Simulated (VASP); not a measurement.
Runs of VASP 6.6.1 on CoO (rocksalt type). The structure is that of space group Fm-3m (No. 225), or close to it. The cells are those of the table. 

| task | cell | cutoff (eV) | k mesh for the DOS | occupations for the DOS | gap on the mesh (eV) | pressure (GPa) | moment (μB) |
| --- | --- | --- | --- | --- | --- | --- | --- |
| relaxation of cell and atoms | relaxed from a = 3.157 Å, angles 60.0°, 2 atoms | 600 | - | - | none | -0.1 | 2.83 |
| single point | a = 2.963 Å, angles 60.0°, 2 atoms | 520 | - | - | none | 6.3 | 2.68 |
| density of states | a = 3.003 Å, angles 60.0°, 2 atoms | 520 | 20 × 20 × 20 | tetrahedron | - | - | (c) |
| electric field gradients | a = 3.043 Å, angles 60.0°, 2 atoms | 520 | - | - | none | (b) | 2.92 |
| single point | a = 3.023 Å, angles 60.0°, 2 atoms | 520 | - | - | none | -3.7 | (a) |

Alike in all rows: level PBE; potentials or basis VASP PAW PBE potentials, release 64 (Co, O); spin collinear, ferromagnetic start; k mesh 13 × 13 × 13; smearing fermi-dirac 0.08 eV.

Problem. Estimate the missing entries.

Solution. (a) 2.89; (b) -6.7; (c) 2.84.

Caveats: a cell with one magnetic atom can't hold antiferromagnetic order, which such compounds often take; semilocal functionals often make such compounds metallic where correlation or magnetic order opens a gap, which also shifts bond lengths; tetrahedron occupations give inexact forces and stress in metals (some runs).

A gap of «none» marks levels without a gap at the run's occupations.

Run times: 5 timed runs behind this (inputs of 2 atoms) took 24 s to 9.7 min of wall time each (median 44 s), on one MPI rank of Intel Xeon 6975P-C (Granite Rapids) or Intel Xeon Platinum 8375C (Ice Lake). Among them: PBE single point (2 runs), 24 to 31 s each; PBE cell relaxation, 9.7 min. Launch command: `mpirun -np 1 vasp_std > vasp.out`. The times give a sense of scale, and aren't a controlled comparison. The hosts were shared with other jobs.
